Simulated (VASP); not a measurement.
# Bi2Se5 (I4/m) in VASP: single point with PBE

Aim: the single point of Bi2Se5 with PBE.

Everything below comes from runs of VASP 6.6.1. Logs are shortened: lines on timing, memory, paths and dates and some standing lists are left out, and cuts for length are marked.

## Step 1: The cell of the first run

The structure is tetragonal, space group I4/m (No. 87). Conventional cell: a = 7.396 Å, b = 7.396 Å, c = 7.776 Å, α = 90.00°, β = 90.00°, γ = 90.00°. Bi (site symmetry -4) has 8 Se at 2.89 to 3.65 Å and 2 Bi at 3.89 Å within 3.9 Å. Se (site symmetry m) has 1 Se at 2.66 Å and 2 Bi at 2.89 Å within 3.5 Å. Se (site symmetry 4/m) has 4 Se at 2.66 Å within 3.5 Å.

The cell was generated, and may not be a known phase.

## Step 2: Single point, PBE

File INCAR:

```
SYSTEM = Bi2Se5
PREC = Accurate
ENCUT = 500
EDIFF = 1E-6
ISMEAR = 0
SIGMA = 0.15
LREAL = .False.
LASPH = .True.
NELM = 120
ALGO = Normal
ISIF = 2
LWAVE = .False.
LCHARG = .False.
GGA = PE
NBANDS = 39
GGA_COMPAT = .False.
```

File KPOINTS:

```
Automatic mesh
0
Gamma
  3 3 3
  0 0 0
```

File POSCAR:

```
Bi2Se5
1.0
   -3.6979485149      3.6979485149      3.8879334398
    3.6979485149     -3.6979485149      3.8879334398
    3.6979485149      3.6979485149     -3.8879334398
Bi Se
2 5
Direct
    0.2500000000      0.7500000000      0.5000000000
    0.7500000000      0.2500000000      0.5000000000
    0.7042716058      0.2057340176      0.9100056234
    0.2957283942      0.7942659824      0.0899943766
    0.7942659824      0.7042716058      0.4985375882
    0.2057340176      0.2957283942      0.5014624118
    0.0000000000      0.0000000000      0.0000000000
```

Potentials or basis: VASP PAW PBE potentials, release 64 (Bi_d, Se).

Started as:

```bash
$ cat potpaw_PBE.64/Bi_d/POTCAR potpaw_PBE.64/Se/POTCAR > POTCAR
$ mpirun -np 1 vasp_std > vasp.out
```

OUTCAR:

```text
SYSTEM = Bi2Se5
   PREC = Accurate
   ENCUT = 500
   EDIFF = 1E-6
   ISMEAR = 0
   LREAL = .False.
   LASPH = .True.
   NELM = 120
   ISIF = 2
   GGA = PE

 ion  position               nearest neighbor table
   1  0.250  0.750  0.500-   4 2.89   3 2.89   5 2.89   6 2.89   2 3.89   2 3.89
   2  0.750  0.250  0.500-   3 2.89   4 2.89   5 2.89   6 2.89   1 3.89   1 3.89
   3  0.704  0.206  0.910-   7 2.66   2 2.89   1 2.89
   4  0.296  0.794  0.090-   7 2.66   1 2.89   2 2.89
   5  0.794  0.704  0.499-   7 2.66   1 2.89   2 2.89
   6  0.206  0.296  0.501-   7 2.66   2 2.89   1 2.89
   7  0.000  0.000  0.000-   6 2.66   5 2.66   4 2.66   3 2.66

  LATTYP: Found a body centered tetragonal cell.
 ALAT       =     7.3958970298
 C/A-ratio  =     1.0513757626

  Lattice vectors:

 A1 = (  -3.6979485149,   3.6979485149,   3.8879334398)
 A2 = (   3.6979485149,  -3.6979485149,   3.8879334398)
 A3 = (   3.6979485149,   3.6979485149,  -3.8879334398)

Analysis of symmetry for initial positions (statically):
=====================================================================
 Subroutine PRICEL returns:
 Original cell was already a primitive cell.

 Routine SETGRP: Setting up the symmetry group for a
 body centered tetragonal supercell.

 Subroutine GETGRP returns: Found  8 space group operations
 (whereof  8 operations were pure point group operations)
 out of a pool of 16 trial point group operations.

The static configuration has the point symmetry C_4h.

Analysis of symmetry for dynamics (positions and initial velocities):
=====================================================================
 Subroutine PRICEL returns:
 Original cell was already a primitive cell.

 Routine SETGRP: Setting up the symmetry group for a
 body centered tetragonal supercell.

 Subroutine GETGRP returns: Found  8 space group operations
 (whereof  8 operations were pure point group operations)
 out of a pool of 16 trial point group operations.

The dynamic configuration has the point symmetry C_4h.

 Subroutine INISYM returns: Found  8 space group operations
 (whereof  8 operations are pure point group operations),
 and found     1 'primitive' translations

----------------------------------------------------------------------------------------

                                     Primitive cell

  volume of cell :     212.6672

  direct lattice vectors                    reciprocal lattice vectors
    -3.697948515  3.697948515  3.887933440     0.000000000  0.135210103  0.128603025
     3.697948515 -3.697948515  3.887933440     0.135210103  0.000000000  0.128603025
     3.697948515  3.697948515 -3.887933440     0.135210103  0.135210103  0.000000000

  length of vectors
     6.516569103  6.516569103  6.516569103     0.186602545  0.186602545  0.191215962

  position of ions in fractional coordinates (direct lattice)
     0.250000000  0.750000000  0.500000000
     0.750000000  0.250000000  0.500000000
     0.704271606  0.205734018  0.910005623
     0.295728394  0.794265982  0.089994377
     0.794265982  0.704271606  0.498537588
     0.205734018  0.295728394  0.501462412
     0.000000000  0.000000000  0.000000000

  ion indices of the primitive-cell ions
   primitive index   ion index
                 1           1
                 2           2
                 3           3
                 4           4
                 5           5
                 6           6
                 7           7

----------------------------------------------------------------------------------------

 KPOINTS: Automatic mesh

Automatic generation of k-mesh.
 Grid dimensions read from file:
 generate k-points for:    3    3    3

 Generating k-lattice:

  Cartesian coordinates                     Fractional coordinates (reciprocal lattice)
     0.000000000  0.045070034  0.042867675     0.333333333  0.000000000  0.000000000
     0.045070034  0.000000000  0.042867675     0.000000000  0.333333333  0.000000000
     0.045070034  0.045070034  0.000000000     0.000000000  0.000000000  0.333333333

  Length of vectors
     0.062200848  0.062200848  0.063738654

  Shift w.r.t. Gamma in fractional coordinates (k-lattice)
     0.000000000  0.000000000  0.000000000

 Subroutine IBZKPT returns following result:
 ===========================================

 Found      6 irreducible k-points:

 Following reciprocal coordinates:
            Coordinates               Weight
  0.000000  0.000000  0.000000      1.000000
  0.333333  0.000000 -0.000000      8.000000
  0.333333  0.333333 -0.000000      8.000000
 -0.333333  0.333333  0.000000      4.000000
 -0.333333  0.333333  0.333333      4.000000
 -0.333333 -0.333333  0.333333      2.000000
   k-points           NKPTS =      6   k-points in BZ     NKDIM =      6   number of bands    NBANDS=     39
   number of dos      NEDOS =    301   number of ions     NIONS =      7
   total plane-waves  NPLWV = 110592
   dimension x,y,z NGX =    48 NGY =   48 NGZ =   48
   dimension x,y,z NGXF=    96 NGYF=   96 NGZF=   96
   ions per type =               2   5
   NGX,Y,Z   is equivalent  to a cutoff of  12.25, 12.25, 12.25 a.u.
   NGXF,Y,Z  is equivalent  to a cutoff of  24.49, 24.49, 24.49 a.u.
 SYSTEM =  Bi2Se5
   PREC   = accura    normal or accurate (medium, high low for compatibility)
   ISTART =      0    job   : 0-new  1-cont  2-samecut
   ICHARG =      2    charge: 1-file 2-atom 10-const
   ISPIN  =      1    spin polarized calculation?
   LNONCOLLINEAR =      F non collinear calculations
   LSORBIT =      F    spin-orbit coupling
   LASPH  =      T    aspherical Exc in radial PAW
   ENCUT  =  500.0 eV  36.75 Ry    6.06 a.u.  11.88 11.88 11.88*2*pi/ulx,y,z
   NELM   =    120;   NELMIN=  2; NELMDL= -5     # of ELM steps
   EDIFF  = 0.1E-05   stopping-criterion for ELM
   LREAL  =      F    real-space projection
   EDIFFG = 0.1E-04   stopping-criterion for IOM
   NSW    =      0    number of steps for IOM
   IBRION =     -1    ionic relax: 0-MD 1-quasi-New 2-CG
   NFREE  =      0    steps in history (QN), initial steepest desc. (CG)
   ISIF   =      2    stress and relaxation
   ISYM   =      2    0-nonsym 1-usesym 2-fastsym
   POTIM  = 0.5000    time-step for ionic-motion
   TEBEG  =    0.0;   TEEND  =   0.0 temperature during run
   PSTRESS=    0.0 pullay stress
   NELECT =      60.0000    total number of electrons
   NUPDOWN=      -1.0000    fix difference up-down
   EMIN   =  10.00;   EMAX   =-10.00  energy-range for DOS
   EFERMI =   0.00;   METHOD = LEGACY
   ISMEAR =     0;   SIGMA  =   0.15  broadening in eV -4-tet -1-fermi 0-gaus
   EFERMI_NEDOS =   21; number of points for ismear=-14 and -15
   IALGO  =     38    algorithm
   IMIX   =      4    mixing-type and parameters
     AMIX     =   0.40;   BMIX     =  1.00
     AMIX_MAG =   1.60;   BMIX_MAG =  1.00
  volume/ion in A,a.u.               =      30.38       205.02
  Fermi-wavevector in a.u.,A,eV,Ry     =   1.073722  2.029040 15.685862  1.152878
  Thomas-Fermi vector in A             =   2.209529
   LORBIT       =      0    0 simple, 1 ext, 2 COOP (PROOUT), +10 PAW based schemes
   GGA     = PE    functional components
   LHFCALC =     F    Hartree Fock is set to
   AEXX    =    0.0000 exact exchange contribution
   IVDW    =     0    specifies the selected vdW correction
   LEPSILON=     F    determine dielectric tensor
   LRPA    =     F    only Hartree local field effects (RPA)
 non-spin polarized calculation
 Gauss-broadening in eV      SIGMA  =   0.15
  energy-cutoff  :      500.00
  volume of cell :      212.67
 maximum number of plane-waves:      5424
   NGX = 23   NGY = 23   NGZ = 23

 number of electron      60.0000005 magnetization

 Free energy of the ion-electron system (eV)
  ---------------------------------------------------
  ext. energy  EPLUGINS =         0.00000000
  ---------------------------------------------------
  free energy    TOTEN  =       -25.92295055 eV

  energy without entropy =      -25.92057444  energy(sigma->0) =      -25.92176249

 E-fermi :   3.9731     XC(G=0):  -8.9023

 val. band max:        3.7740931270   @ k =  -0.3333  -0.3333   0.3333
 cond. band min:       4.2159476498   @ k =  -0.3333  -0.3333   0.3333
 fundamental gap:      0.4418545228
 Fermi energy:         3.9731065231

 k-point     1 :       0.0000    0.0000    0.0000
  band No.  band energies     occupation
      1     -19.7700      2.00000
      2     -19.7622      2.00000
      3     -19.7621      2.00000
      4     -19.7610      2.00000
      5     -19.7566      2.00000
      6     -19.7565      2.00000
[... 31 lines left out ...]
     38       7.5112      0.00000
     39       8.2092      0.00000

 k-point     2 :       0.3333    0.0000   -0.0000
  band No.  band energies     occupation
      1     -19.7679      2.00000
      2     -19.7641      2.00000
      3     -19.7619      2.00000
      4     -19.7613      2.00000
      5     -19.7513      2.00000
      6     -19.7512      2.00000
[... 31 lines left out ...]
     38       7.5629      0.00000
     39       8.9504      0.00000

 k-point     3 :       0.3333    0.3333   -0.0000
  band No.  band energies     occupation
      1     -19.7665      2.00000
      2     -19.7652      2.00000
      3     -19.7621      2.00000
      4     -19.7611      2.00000
      5     -19.7513      2.00000
      6     -19.7501      2.00000
[... 31 lines left out ...]
     38       7.1832      0.00000
     39       9.5868      0.00000

 k-point     4 :      -0.3333    0.3333    0.0000
  band No.  band energies     occupation
      1     -19.7686      2.00000
      2     -19.7633      2.00000
      3     -19.7623      2.00000
      4     -19.7608      2.00000
      5     -19.7566      2.00000
      6     -19.7563      2.00000
[... 31 lines left out ...]
     38       7.1634      0.00000
     39       8.8170      0.00000

 k-point     5 :      -0.3333    0.3333    0.3333
  band No.  band energies     occupation
      1     -19.7671      2.00000
      2     -19.7643      2.00000
      3     -19.7626      2.00000
      4     -19.7607      2.00000
      5     -19.7562      2.00000
      6     -19.7549      2.00000
[... 31 lines left out ...]
     38       6.4880      0.00000
     39       9.1637      0.00000

 k-point     6 :      -0.3333   -0.3333    0.3333
  band No.  band energies     occupation
      1     -19.7664      2.00000
      2     -19.7652      2.00000
      3     -19.7624      2.00000
      4     -19.7609      2.00000
      5     -19.7501      2.00000
      6     -19.7501      2.00000
[... 31 lines left out ...]
     38       6.4376      0.00000
     39       9.4263      0.00000

------------------------ aborting loop because EDIFF is reached ----------------------------------------

  FORCE on cell =-STRESS in cart. coord.  units (eV):
  Direction    XX          YY          ZZ          XY          YZ          ZX
  --------------------------------------------------------------------------------------
  -------------------------------------------------------------------------------------
  Total        0.2814403      0.2814403      0.1013354     -0.0000007     -0.0000000      0.0000000
  in kB        2.1202951      2.1202951      0.7634336     -0.0000056     -0.0000000      0.0000000
  external PRESSURE =       1.6680079 kB  Pullay stress =       0.0000000 kB

 VOLUME and BASIS-vectors are now :
 -----------------------------------------------------------------------------
  energy-cutoff  :      500.00
  volume of cell :      212.67
      direct lattice vectors                 reciprocal lattice vectors
    -3.697948515  3.697948515  3.887933440     0.000000000  0.135210103  0.128603025
     3.697948515 -3.697948515  3.887933440     0.135210103  0.000000000  0.128603025
     3.697948515  3.697948515 -3.887933440     0.135210103  0.135210103  0.000000000

 POSITION                                       TOTAL-FORCE (eV/Angst)
 -----------------------------------------------------------------------------------
      3.69795      0.00000      1.94397         0.000000     -0.000000     -0.000000
      0.00000      3.69795      1.94397         0.000000     -0.000000     -0.000000
      1.52159      5.20872      0.00000         0.072605      0.067204      0.000000
      2.17636     -1.51077      3.88793        -0.072605     -0.067204     -0.000000
      1.51077      2.17636      3.88793         0.067204     -0.072605     -0.000000
      2.18718      1.52159      0.00000        -0.067204      0.072605     -0.000000
      0.00000      0.00000      0.00000         0.000000     -0.000000     -0.000000
 -----------------------------------------------------------------------------------
    total drift:                               -0.000000     -0.000000      0.000000

  FREE ENERGIE OF THE ION-ELECTRON SYSTEM (eV)
  ---------------------------------------------------
  free  energy   TOTEN  =       -25.9229505453 eV

  energy  without entropy=      -25.9205744355  energy(sigma->0) =      -25.92176249
```

Run time: 95 s. Hardware: 1 thread of Intel Xeon 8481C, shared host; peak memory 0.33 GiB.

Results:

```
Free energy            : -25.9230 eV
Pressure               : 0.2 GPa
Largest force          : 0.099 eV/Å
Band gap on the k mesh : 0.44 eV
```

Forces on the atoms (eV/Å):
```
Bi   0.000  0.000  0.000
Bi   0.000  0.000  0.000
Se   0.073  0.067  0.000
Se  -0.073 -0.067  0.000
Se   0.067 -0.073  0.000
Se  -0.067  0.073  0.000
Se   0.000  0.000  0.000
```

Stress tensor (GPa, compression positive):
```
0.21 0.00 0.00
0.00 0.21 0.00
0.00 0.00 0.08
```

Levels at points of the mesh, in eV from the valence-band top:
```
           k point  band 26  band 27  band 28  band 29  band 30  band 31  band 32  band 33  band 34  band 35
(0.00, 0.00, 0.00)    -1.80    -1.36    -0.90    -0.62    -0.32     1.69     1.69     3.22     3.22     3.37
```

Caveat: spin-orbit coupling is left out, which moves the levels of the heavy elements.
